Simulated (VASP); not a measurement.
The system is Te2Pb3Se.

```
Te Pb Se
1.0
     4.47706    0.00000    0.00000
    -2.23853    3.87725    0.00000
     0.00000    0.00000   10.96652
Te Pb Se
2 3 1
Cartesian
  0.0000 2.5848 7.3110
  2.2385 1.2924 3.6555
  2.2385 1.2924 9.1388
  0.0000 0.0000 5.4833
  0.0000 2.5848 1.8278
  0.0000 0.0000 0.0000
```

| Property | Result |
| --- | --- |
| Program | VASP 6.6.1 |
| Task | relaxation of cell and atoms |
| Functional | PBE |
| Potentials or basis | VASP PAW PBE potentials, release 64 (Te, Pb_d, Se) |
| Cutoff | 600 eV |
| k mesh | 6 × 6 × 2 |
| Occupations | gaussian, width 0.1 eV |
| Spin | no spin polarisation |

At the start: pressure 2.9 GPa; volume 31.73 Å³/atom.

Question: How do energy, volume and symmetry change on relaxing?

Answer: Over 9 steps the energy falls by 35.5 meV/atom and the volume is 33.54 Å³/atom (+5.7 %); space group P-3m1 (No. 164, to 0.1 Å) before and after.

The path:
| step | energy change (eV) | largest force (eV/Å) | pressure (GPa) | volume (Å³) |
| --- | --- | --- | --- | --- |
| 1 | 0.0000 | 0.7957 | 2.93 | 190.36 |
| 2 | -0.1369 | 0.4396 | -0.89 | 206.78 |
| 3 | -0.1419 | 0.4909 | -0.36 | 203.97 |
| 4 | -0.1667 | 0.3677 | -0.25 | 203.18 |
| 5 | -0.2001 | 0.2397 | 0.14 | 200.83 |
| 6 | -0.2076 | 0.1563 | -0.09 | 201.86 |
| 7 | -0.2105 | 0.0718 | -0.32 | 202.95 |
| 8 | -0.2124 | 0.0244 | 0.20 | 200.39 |
| 9 | -0.2131 | 0.0119 | 0.02 | 201.24 |

Final structure:
```cif
data_structure
_symmetry_space_group_name_H-M 'P 1'
_symmetry_Int_Tables_number 1
_cell_length_a 4.5587
_cell_length_b 4.5587
_cell_length_c 11.1818
_cell_angle_alpha 90.000
_cell_angle_beta 90.000
_cell_angle_gamma 120.000
_cell_volume 201.24
loop_
_atom_site_label
_atom_site_type_symbol
_atom_site_fract_x
_atom_site_fract_y
_atom_site_fract_z
_atom_site_occupancy
Te1 Te 0.33333 0.66667 0.67323 1
Te2 Te 0.66667 0.33333 0.32677 1
Pb1 Pb 0.66667 0.33333 0.84739 1
Pb2 Pb 0.00000 0.00000 0.50000 1
Pb3 Pb 0.33333 0.66667 0.15261 1
Se1 Se 0.00000 0.00000 0.00000 1
```

The PBE cell relaxation behind this (6 atoms in its input) took 25 min of wall time on one MPI rank of Intel Xeon 8259CL. Launch command: `mpirun -np 1 vasp_std > vasp.out`. The host was shared, so the time is rough.
